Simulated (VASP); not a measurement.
**YSb: single point with LDA**

The system is YSb.

```
Y Sb
1.0
     0.00000    3.09500    3.09500
     3.09500    0.00000    3.09500
     3.09500    3.09500    0.00000
Y Sb
1 1
Cartesian
  3.0950 3.0950 3.0950
  0.0000 0.0000 0.0000
```

```yaml
Program: VASP 6.6.1
Task: single point
Functional: LDA
Potentials_or_basis: VASP PAW LDA potentials, release 64 (Y_sv, Sb)
Cutoff: 500 eV
k_mesh: 8 × 8 × 8
Occupations: fermi-dirac, width 0.05 eV
Spin: no spin polarisation
```

| Item | Value |
| --- | --- |
| Pressure | -3.7 GPa |
| Band gap on the k mesh | zero (bands 8 and 9 overlap by 1.21 eV) |

Levels at points of the mesh, in eV from the Fermi level:
```tsv
k point	band 4	band 5	band 6	band 7	band 8	band 9	band 10	band 11	band 12	band 13
(0.00, 0.00, 0.00)	-22.72	-9.84	0.76	0.76	0.76	1.06	1.06	1.06	1.69	1.69
(0.50, 0.00, 0.00)	-22.73	-8.39	-4.17	-1.76	-1.76	2.83	2.83	3.07	3.40	6.08
(0.50, 0.50, 0.00)	-22.75	-8.70	-2.83	-0.70	-0.70	-0.45	2.51	2.82	3.47	3.47
```

Wall time 20 s on 1 thread of Intel(R) Xeon(R) Processor (Emerald Rapids), with other jobs on the host, peak memory 0.18 GiB.

Caveat: the cell stands under tension; spin-orbit coupling is left out, which moves the levels of the heavy elements.
